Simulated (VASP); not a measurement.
# ZrB (Fm-3m) in VASP: further runs

ZrB is run at these levels: r2SCAN; tasks: single point.

All numbers are computed with VASP 6.6.1; they aren't measurements. Logs are shortened: lines on timing, memory, paths and dates and some standing lists are left out, and cuts for length are marked.

## Step 1: The cell of the first run

The structure is cubic, space group Fm-3m (No. 225). The conventional cell has a = 4.650 Å, b = 4.650 Å, c = 4.650 Å, α = 90.00°, β = 90.00°, γ = 90.00°. Within 3.1 Å of Zr (site symmetry m-3m) lie 6 B at 2.33 Å. Within 3.1 Å of B (site symmetry m-3m) lie 6 Zr at 2.33 Å.

## Step 2: Single point, r2SCAN

Contents of POSCAR:

```
ZrB
1.0
    0.0000000000      2.3250013489      2.3250013489
    2.3250013489      0.0000000000      2.3250013489
    2.3250013489      2.3250013489      0.0000000000
Zr B
1 1
Direct
    0.5000000000      0.5000000000      0.5000000000
    0.0000000000      0.0000000000      0.0000000000
```

Contents of INCAR.step1:

```
PREC = Accurate ; ENCUT = 550
ISMEAR = 0 ; SIGMA = 0.05
LREAL = F ; LASPH = T
NELM = 120 ; NBANDS = 14
GGA = PE ; ALGO = Normal
EDIFF = 1E-5 ; LWAVE = T
LCHARG = F ; GGA_COMPAT = F
```

Contents of INCAR.step2:

```
PREC = Accurate ; ENCUT = 550
EDIFF = 1E-6 ; ISMEAR = 0
SIGMA = 0.05 ; LREAL = F
LASPH = T ; NELM = 120
ALGO = Normal ; ISIF = 2
LWAVE = F ; LCHARG = F
METAGGA = R2SCAN ; LMIXTAU = T
NBANDS = 14 ; ISTART = 1
GGA_COMPAT = F
```

Contents of KPOINTS:

```
regular mesh
0
Gamma
  12 12 12
```

Potentials or basis: VASP PAW PBE potentials, release 64 (Zr_sv, B).

Run with:

```sh
$ cat potpaw_PBE.64/Zr_sv/POTCAR potpaw_PBE.64/B/POTCAR > POTCAR
$ cp INCAR.step1 INCAR
$ mpirun -np 1 vasp_std > vasp.out
$ cp INCAR.step2 INCAR
$ mpirun -np 1 vasp_std > vasp.out
```

OUTCAR:

```text
PREC = Accurate
   ENCUT = 550
   EDIFF = 1E-6
   ISMEAR = 0
   LREAL = F
   LASPH = T
   NELM = 120
   ISIF = 2
   METAGGA = R2SCAN
   ISTART = 1

 ion  position               nearest neighbor table
   1  0.500  0.500  0.500-   2 2.33   2 2.33   2 2.33   2 2.33   2 2.33   2 2.33
   2  0.000  0.000  0.000-   1 2.33   1 2.33   1 2.33   1 2.33   1 2.33   1 2.33

  LATTYP: Found a face centered cubic cell.
 ALAT       =     4.6500026978

  Lattice vectors:

 A1 = (   0.0000000000,   2.3250013489,   2.3250013489)
 A2 = (   2.3250013489,   0.0000000000,   2.3250013489)
 A3 = (   2.3250013489,   2.3250013489,   0.0000000000)

Analysis of symmetry for initial positions (statically):
=====================================================================
 Subroutine PRICEL returns:
 Original cell was already a primitive cell.

 Routine SETGRP: Setting up the symmetry group for a
 face centered cubic supercell.

 Subroutine GETGRP returns: Found 48 space group operations
 (whereof 48 operations were pure point group operations)
 out of a pool of 48 trial point group operations.

The static configuration has the point symmetry O_h .

Analysis of symmetry for dynamics (positions and initial velocities):
=====================================================================
 Subroutine PRICEL returns:
 Original cell was already a primitive cell.

 Routine SETGRP: Setting up the symmetry group for a
 face centered cubic supercell.

 Subroutine GETGRP returns: Found 48 space group operations
 (whereof 48 operations were pure point group operations)
 out of a pool of 48 trial point group operations.

The dynamic configuration has the point symmetry O_h .

 Subroutine INISYM returns: Found 48 space group operations
 (whereof 48 operations are pure point group operations),
 and found     1 'primitive' translations

----------------------------------------------------------------------------------------

                                     Primitive cell

  volume of cell :      25.1362

  direct lattice vectors                    reciprocal lattice vectors
     0.000000000  2.325001349  2.325001349    -0.215053639  0.215053639  0.215053639
     2.325001349  0.000000000  2.325001349     0.215053639 -0.215053639  0.215053639
     2.325001349  2.325001349  0.000000000     0.215053639  0.215053639 -0.215053639

  length of vectors
     3.288048440  3.288048440  3.288048440     0.372483829  0.372483829  0.372483829

  position of ions in fractional coordinates (direct lattice)
     0.500000000  0.500000000  0.500000000
     0.000000000  0.000000000  0.000000000

  ion indices of the primitive-cell ions
   primitive index   ion index
                 1           1
                 2           2

----------------------------------------------------------------------------------------

 KPOINTS: regular mesh

Automatic generation of k-mesh.
 Grid dimensions read from file:
 generate k-points for:   12   12   12

 Generating k-lattice:

  Cartesian coordinates                     Fractional coordinates (reciprocal lattice)
    -0.017921137  0.017921137  0.017921137     0.083333333  0.000000000  0.000000000
     0.017921137 -0.017921137  0.017921137     0.000000000  0.083333333  0.000000000
     0.017921137  0.017921137 -0.017921137     0.000000000  0.000000000  0.083333333

  Length of vectors
     0.031040319  0.031040319  0.031040319

  Shift w.r.t. Gamma in fractional coordinates (k-lattice)
     0.000000000  0.000000000  0.000000000

 Subroutine IBZKPT returns following result:
 ===========================================

 Found     72 irreducible k-points:

 Following reciprocal coordinates:
            Coordinates               Weight
  0.000000  0.000000  0.000000      1.000000
  0.083333  0.000000  0.000000      8.000000
  0.166667  0.000000  0.000000      8.000000
  0.250000  0.000000  0.000000      8.000000
  0.333333  0.000000  0.000000      8.000000
  0.416667  0.000000  0.000000      8.000000
[... 16 lines left out ...]
  0.500000  0.166667  0.000000     24.000000
 -0.416667  0.166667  0.000000     24.000000
 [... further k-points ...]
   k-points           NKPTS =     72   k-points in BZ     NKDIM =     72   number of bands    NBANDS=     14
   number of dos      NEDOS =    301   number of ions     NIONS =      2
   total plane-waves  NPLWV =  21952
   dimension x,y,z NGX =    28 NGY =   28 NGZ =   28
   dimension x,y,z NGXF=    56 NGYF=   56 NGZF=   56
   ions per type =               1   1
   NGX,Y,Z   is equivalent  to a cutoff of  14.16, 14.16, 14.16 a.u.
   NGXF,Y,Z  is equivalent  to a cutoff of  28.31, 28.31, 28.31 a.u.
 SYSTEM =  unknown system
   PREC   = accura    normal or accurate (medium, high low for compatibility)
   ISTART =      1    job   : 0-new  1-cont  2-samecut
   ICHARG =      0    charge: 1-file 2-atom 10-const
   ISPIN  =      1    spin polarized calculation?
   LNONCOLLINEAR =      F non collinear calculations
   LSORBIT =      F    spin-orbit coupling
   LASPH  =      T    aspherical Exc in radial PAW
   ENCUT  =  550.0 eV  40.42 Ry    6.36 a.u.   6.29  6.29  6.29*2*pi/ulx,y,z
   NELM   =    120;   NELMIN=  2; NELMDL=  0     # of ELM steps
   EDIFF  = 0.1E-05   stopping-criterion for ELM
   LREAL  =      F    real-space projection
   EDIFFG = 0.1E-04   stopping-criterion for IOM
   NSW    =      0    number of steps for IOM
   IBRION =     -1    ionic relax: 0-MD 1-quasi-New 2-CG
   NFREE  =      0    steps in history (QN), initial steepest desc. (CG)
   ISIF   =      2    stress and relaxation
   ISYM   =      2    0-nonsym 1-usesym 2-fastsym
   POTIM  = 0.5000    time-step for ionic-motion
   TEBEG  =    0.0;   TEEND  =   0.0 temperature during run
   PSTRESS=    0.0 pullay stress
   NELECT =      15.0000    total number of electrons
   NUPDOWN=      -1.0000    fix difference up-down
   EMIN   =  10.00;   EMAX   =-10.00  energy-range for DOS
   EFERMI =   0.00;   METHOD = LEGACY
   ISMEAR =     0;   SIGMA  =   0.05  broadening in eV -4-tet -1-fermi 0-gaus
   EFERMI_NEDOS =   21; number of points for ismear=-14 and -15
   IALGO  =     38    algorithm
   IMIX   =      4    mixing-type and parameters
     AMIX     =   0.40;   BMIX     =  1.00
     AMIX_MAG =   1.60;   BMIX_MAG =  1.00
  volume/ion in A,a.u.               =      12.57        84.81
  Fermi-wavevector in a.u.,A,eV,Ry     =   1.378284  2.604579 25.846535  1.899667
  Thomas-Fermi vector in A             =   2.503360
   LORBIT       =      0    0 simple, 1 ext, 2 COOP (PROOUT), +10 PAW based schemes
   METAGGA = R2SCAN    functional components
   LHFCALC =     F    Hartree Fock is set to
   AEXX    =    0.0000 exact exchange contribution
   IVDW    =     0    specifies the selected vdW correction
   LEPSILON=     F    determine dielectric tensor
   LRPA    =     F    only Hartree local field effects (RPA)
 non-spin polarized calculation
 Gauss-broadening in eV      SIGMA  =   0.05
  energy-cutoff  :      550.00
  volume of cell :       25.14
 maximum number of plane-waves:       754
 NGX is ok and might be reduce to    28

 number of electron      15.0000000 magnetization

 Free energy of the ion-electron system (eV)
  ---------------------------------------------------
  ext. energy  EPLUGINS =         0.00000000
  ---------------------------------------------------
  free energy    TOTEN  =       -30.53021491 eV

  energy without entropy =      -30.52890249  energy(sigma->0) =      -30.52955870

 E-fermi :   8.9921     XC(G=0): -13.1430

 val. band max:        8.9773937592   @ k =   0.2500   0.0833   0.0000
 cond. band min:       9.0691905520   @ k =   0.3333   0.1667   0.0833
 fundamental gap:      0.0917967928
 Fermi energy:         8.9921258272

 k-point     1 :       0.0000    0.0000    0.0000
  band No.  band energies     occupation
      1     -39.3971      2.00000
      2     -16.4279      2.00000
      3     -16.4279      2.00000
      4     -16.4279      2.00000
      5       0.0910      2.00000
      6      11.1898      0.00000
      7      11.1898      0.00000
      8      11.1898      0.00000
      9      12.8859      0.00000
     10      12.8859      0.00000
     11      13.0150      0.00000
     12      13.0150      0.00000
     13      13.0150      0.00000
     14      20.6485      0.00000

 k-point     2 :       0.0833    0.0000    0.0000
  band No.  band energies     occupation
      1     -39.3885      2.00000
      2     -16.5014      2.00000
      3     -16.4344      2.00000
      4     -16.4344      2.00000
      5       0.2910      2.00000
      6      10.5471      0.00000
      7      10.9645      0.00000
      8      10.9645      0.00000
      9      11.8302      0.00000
     10      11.8302      0.00000
     11      13.3448      0.00000
     12      14.6893      0.00000
     13      14.6893      0.00000
     14      21.1407      0.00000

 k-point     3 :       0.1667    0.0000    0.0000
  band No.  band energies     occupation
      1     -39.3649      2.00000
      2     -16.6974      2.00000
      3     -16.4518      2.00000
      4     -16.4518      2.00000
      5       0.8565      2.00000
      6       9.3497      0.00000
      7       9.8749      0.00000
      8       9.8750      0.00000
      9      12.1262      0.00000
     10      12.1262      0.00000
     11      13.7829      0.00000
     12      16.6323      0.00000
     13      16.6323      0.00000
     14      22.3739      0.00000

 k-point     4 :       0.2500    0.0000    0.0000
  band No.  band energies     occupation
      1     -39.3324      2.00000
      2     -16.9550      2.00000
      3     -16.4755      2.00000
      4     -16.4755      2.00000
      5       1.6960      2.00000
      6       8.1024      2.00000
      7       8.8642      1.99970
      8       8.8643      1.99970
      9      12.8942      0.00000
     10      12.8942      0.00000
     11      14.2099      0.00000
     12      18.6742      0.00000
     13      18.6742      0.00000
     14      22.6519      0.00000

 k-point     5 :       0.3333    0.0000    0.0000
  band No.  band energies     occupation
      1     -39.2997      2.00000
      2     -17.2024      2.00000
      3     -16.4990      2.00000
      4     -16.4990      2.00000
      5       2.6917      2.00000
      6       6.9316      2.00000
      7       8.1190      2.00000
      8       8.1190      2.00000
      9      13.8613      0.00000
     10      13.8613      0.00000
     11      14.8274      0.00000
[... 276 lines left out ...]
 k-point    22 :       0.4167    0.1667    0.0000
  band No.  band energies     occupation
      1     -39.2728      2.00000
      2     -17.2263      2.00000
      3     -16.6286      2.00000
      4     -16.5946      2.00000
      5       3.0882      2.00000
      6       6.3193      2.00000
      7       8.0576      2.00000
      8       8.7218      2.00000
      9      12.5498      0.00000
     10      15.1858      0.00000
     11      16.3282      0.00000
     12      18.9789      0.00000
     13      20.4654      0.00000
     14      23.0308      0.00000

 k-point    23 :       0.5000    0.1667    0.0000
  band No.  band energies     occupation
      1     -39.2558      2.00000
      2     -17.3320      2.00000
      3     -16.6789      2.00000
      4     -16.5866      2.00000
      5       3.8042      2.00000
      6       5.6923      2.00000
      7       7.8989      2.00000
      8       8.1856      2.00000
      9      13.5568      0.00000
     10      15.3984      0.00000
     11      16.5614      0.00000
     12      19.6648      0.00000
     13      20.4057      0.00000
     14      22.5445      0.00000

 k-point    24 :      -0.4167    0.1667    0.0000
  band No.  band energies     occupation
      1     -39.2537      2.00000
      2     -17.3416      2.00000
      3     -16.7147      2.00000
      4     -16.5607      2.00000
      5       4.1625      2.00000
      6       5.3667      2.00000
      7       7.8940      2.00000
      8       7.9255      2.00000
      9      14.6095      0.00000
     10      14.8328      0.00000
     11      16.2325      0.00000
     12      19.8294      0.00000
     13      20.9005      0.00000
     14      21.9326      0.00000

 [... further k-points ...]
[... 5 lines left out ...]
  --------------------------------------------------------------------------------------
  -------------------------------------------------------------------------------------
  Total        5.7874597      5.7874597      5.7874597      0.0000000     -0.0000000     -0.0000000
  in kB      368.8917464    368.8917464    368.8917464      0.0000000     -0.0000000     -0.0000000
  external PRESSURE =     368.8917464 kB  Pullay stress =       0.0000000 kB

 VOLUME and BASIS-vectors are now :
 -----------------------------------------------------------------------------
  energy-cutoff  :      550.00
  volume of cell :       25.14
      direct lattice vectors                 reciprocal lattice vectors
     0.000000000  2.325001349  2.325001349    -0.215053639  0.215053639  0.215053639
     2.325001349  0.000000000  2.325001349     0.215053639 -0.215053639  0.215053639
     2.325001349  2.325001349  0.000000000     0.215053639  0.215053639 -0.215053639

 POSITION                                       TOTAL-FORCE (eV/Angst)
 -----------------------------------------------------------------------------------
      2.32500      2.32500      2.32500        -0.000000      0.000000     -0.000000
      0.00000      0.00000      0.00000         0.000000     -0.000000      0.000000
 -----------------------------------------------------------------------------------
    total drift:                                0.000000      0.000000      0.000000

  FREE ENERGIE OF THE ION-ELECTRON SYSTEM (eV)
  ---------------------------------------------------
  free  energy   TOTEN  =       -30.5302149145 eV

  energy  without entropy=      -30.5289024904  energy(sigma->0) =      -30.52955870
```

Wall time 2.9 min (1 thread of Intel Xeon 8481C, shared host); peak memory 0.18 GiB.

Results:

```yaml
Free_energy: -30.5302 eV
Pressure: 36.9 GPa
Band_gap_on_the_k_mesh: zero (an odd number of electrons rules out a gap without spin polarisation)
```

Levels at points of the mesh, in eV from the Fermi level:
```
           k point  band 6  band 7  band 8  band 9  band 10  band 11
(0.00, 0.00, 0.00)    2.20    2.20    2.20    3.89     3.89     4.02
(0.50, 0.00, 0.00)   -4.03   -1.48   -1.48    6.19     6.19     7.89
(0.50, 0.50, 0.00)   -1.06   -0.40    2.67    2.67     5.71     7.40
```

Caveat: the cell stands under pressure; the PAW data sets were made with another functional, which shifts forces and pressure a little; an odd number of electrons without spin polarisation forces a metal; a magnetic or distorted state may lie lower.

## Step 3: Single point, r2SCAN

POSCAR is that of step 2.

Contents of INCAR.step1:

```
PREC = Accurate
ENCUT = 550
ISMEAR = 0
SIGMA = 0.025
LREAL = False
LASPH = True
NELM = 120
NBANDS = 14
GGA = PE
ALGO = Normal
EDIFF = 1E-5
LWAVE = True
LCHARG = False
GGA_COMPAT = False
```

Contents of INCAR.step2:

```
PREC = Accurate
ENCUT = 550
EDIFF = 1E-6
ISMEAR = 0
SIGMA = 0.025
LREAL = False
LASPH = True
NELM = 120
ALGO = Normal
ISIF = 2
LWAVE = False
LCHARG = False
METAGGA = R2SCAN
LMIXTAU = True
NBANDS = 14
ISTART = 1
GGA_COMPAT = False
```

KPOINTS is that of step 2.

Potentials or basis: VASP PAW PBE potentials, release 64 (Zr_sv, B).

Run with:

```sh
$ cat potpaw_PBE.64/Zr_sv/POTCAR potpaw_PBE.64/B/POTCAR > POTCAR
$ cp INCAR.step1 INCAR
$ mpirun -np 1 vasp_std > vasp.out
$ cp INCAR.step2 INCAR
$ mpirun -np 1 vasp_std > vasp.out
```

OUTCAR:

```text
PREC = Accurate
   ENCUT = 550
   EDIFF = 1E-6
   ISMEAR = 0
   LREAL = False
   LASPH = True
   NELM = 120
   ISIF = 2
   METAGGA = R2SCAN
   ISTART = 1

 ion  position               nearest neighbor table
   1  0.500  0.500  0.500-   2 2.33   2 2.33   2 2.33   2 2.33   2 2.33   2 2.33
   2  0.000  0.000  0.000-   1 2.33   1 2.33   1 2.33   1 2.33   1 2.33   1 2.33

  LATTYP: Found a face centered cubic cell.
 ALAT       =     4.6500026978

  Lattice vectors:

 A1 = (   0.0000000000,   2.3250013489,   2.3250013489)
 A2 = (   2.3250013489,   0.0000000000,   2.3250013489)
[... 587 lines left out ...]
     11      16.2326      0.00000
     12      19.8294      0.00000
     13      20.9005      0.00000
     14      21.9327      0.00000

 [... further k-points ...]
[... 5 lines left out ...]
  --------------------------------------------------------------------------------------
  -------------------------------------------------------------------------------------
  Total        5.7908983      5.7908983      5.7908983     -0.0000000     -0.0000000      0.0000000
  in kB      369.1109203    369.1109203    369.1109203     -0.0000000     -0.0000000      0.0000000
  external PRESSURE =     369.1109203 kB  Pullay stress =       0.0000000 kB

 VOLUME and BASIS-vectors are now :
 -----------------------------------------------------------------------------
  energy-cutoff  :      550.00
  volume of cell :       25.14
      direct lattice vectors                 reciprocal lattice vectors
     0.000000000  2.325001349  2.325001349    -0.215053639  0.215053639  0.215053639
     2.325001349  0.000000000  2.325001349     0.215053639 -0.215053639  0.215053639
     2.325001349  2.325001349  0.000000000     0.215053639  0.215053639 -0.215053639

 POSITION                                       TOTAL-FORCE (eV/Angst)
 -----------------------------------------------------------------------------------
      2.32500      2.32500      2.32500        -0.000000     -0.000000     -0.000000
      0.00000      0.00000      0.00000         0.000000      0.000000      0.000000
 -----------------------------------------------------------------------------------
    total drift:                                0.000000      0.000000      0.000000

  FREE ENERGIE OF THE ION-ELECTRON SYSTEM (eV)
  ---------------------------------------------------
  free  energy   TOTEN  =       -30.5296296423 eV

  energy  without entropy=      -30.5290935897  energy(sigma->0) =      -30.52936162
```

OUTCAR.step1:

```text
PREC = Accurate
   ENCUT = 550
   ISMEAR = 0
   LREAL = False
   LASPH = True
[... 630 lines left out ...]
      2.32500      2.32500      2.32500         0.000000      0.000000      0.000000
      0.00000      0.00000      0.00000        -0.000000     -0.000000     -0.000000
 -----------------------------------------------------------------------------------
    total drift:                                0.000000      0.000000      0.000000

  FREE ENERGIE OF THE ION-ELECTRON SYSTEM (eV)
  ---------------------------------------------------
  free  energy   TOTEN  =       -15.5844587957 eV

  energy  without entropy=      -15.5839268376  energy(sigma->0) =      -15.58419282
```

OSZICAR.step1:

```text
N       E                     dE             d eps       ncg     rms          rms(c)
DAV:   1     0.100243499635E+03    0.10024E+03   -0.82417E+03  2016   0.109E+03
DAV:   2    -0.116993891468E+02   -0.11194E+03   -0.10627E+03  2448   0.296E+02
DAV:   3    -0.170578218481E+02   -0.53584E+01   -0.53041E+01  3114   0.552E+01
DAV:   4    -0.173263648694E+02   -0.26854E+00   -0.26849E+00  2556   0.716E+00
DAV:   5    -0.173285195290E+02   -0.21547E-02   -0.21546E-02  2722   0.749E-01    0.234E+01
DAV:   6    -0.155913479764E+02    0.17372E+01   -0.25175E+00  2410   0.143E+01    0.885E+00
DAV:   7    -0.155792734976E+02    0.12074E-01   -0.30685E-01  2894   0.393E+00    0.364E+00
DAV:   8    -0.155847945939E+02   -0.55211E-02   -0.29355E-02  2498   0.158E+00    0.409E-01
DAV:   9    -0.155843689721E+02    0.42562E-03   -0.18631E-03  2298   0.279E-01    0.136E-01
DAV:  10    -0.155844616878E+02   -0.92716E-04   -0.26659E-04  2334   0.189E-01    0.220E-02
DAV:  11    -0.155844587957E+02    0.28921E-05   -0.79340E-06  1636   0.266E-02
   1 F= -.15584459E+02 E0= -.15584193E+02  d E =-.531958E-03
```

Run time: 2.4 min. Hardware: 1 thread of Intel Xeon (Emerald Rapids), shared host; peak memory 0.18 GiB.

Results:

| Quantity | Value |
| --- | --- |
| Free energy | -30.5296 eV |
| Pressure | 36.9 GPa |
| Band gap on the k mesh | zero (an odd number of electrons rules out a gap without spin polarisation) |

Caveat: the cell stands under pressure; the PAW data sets were made with another functional, which shifts forces and pressure a little; an odd number of electrons without spin polarisation forces a metal; a magnetic or distorted state may lie lower.

The gap in the log of VASP goes by the Fermi energy; the results here count the filled bands.